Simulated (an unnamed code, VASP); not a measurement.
One calculation of TaAs, two programs

```
Ta As
1.0
     3.40498    0.00000    0.00000
     0.00000    3.40498    0.00000
     0.00000    0.00000   11.51086
Ta As
4 4
Cartesian
  1.7025 0.0000 5.7589
  0.0000 0.0000 8.6366
  3.4050 1.7025 11.5143
  1.7025 1.7025 14.3920
  1.7025 0.0000 0.9473
  0.0000 0.0000 3.8251
  3.4050 1.7025 6.7028
  1.7025 1.7025 9.5805
```

Alike in both runs: task single point; functional LDA; k mesh 10 × 10 × 4; occupations gaussian, width 0.05 eV; collinear spin.

|  | VASP | unnamed code |
| --- | --- | --- |
| version | VASP 6.6.1 | unnamed code |
| potentials or method | VASP PAW LDA potentials, release 64 (Ta_pv, As) | scalar-relativistic, plane waves, PAW |
| plane-wave cutoff (eV) | 520 | 420 |
| valence electrons in the cell | 64 | 112 |

The unnamed code gave:

* gap on the k mesh at the Fermi level (eV): 0.05
* least direct gap on the mesh (eV): 0.05
* pressure (GPa): 0.0
* rms of the force components (eV/Å): 0.004
* net moment per atom (μB): 0.00

Which values does VASP return?

gap on the k mesh at the Fermi level (eV): 0.03; least direct gap on the mesh (eV): 0.03; pressure (GPa): 1.2; rms of the force components (eV/Å): 0.007; net moment per atom (μB): 0.00.

LDA's correlation is that of Perdew and Zunger in VASP and of Perdew and Wang (1992) in the unnamed code. VASP's potentials hold 64 valence electrons a cell and the unnamed code's 112, so a difference there can come from the potentials and not from the codes. The unnamed code's warnings: seeded moment not kept.

Spin-orbit coupling is off throughout.

Run times:

- unnamed code: 160 s of wall time on 2 threads of an Intel Xeon Platinum 8259CL (Skylake/Cascade Lake), started by `dft run input.yaml --threads 2 --pin off --max-ram 5120MiB --backend cpu --events-out ev --progress --plain --runs-dir out`.

Each run was timed once on a shared host, so it is rough. A run may also have computed things that aren't shown. The unnamed code was a development build.
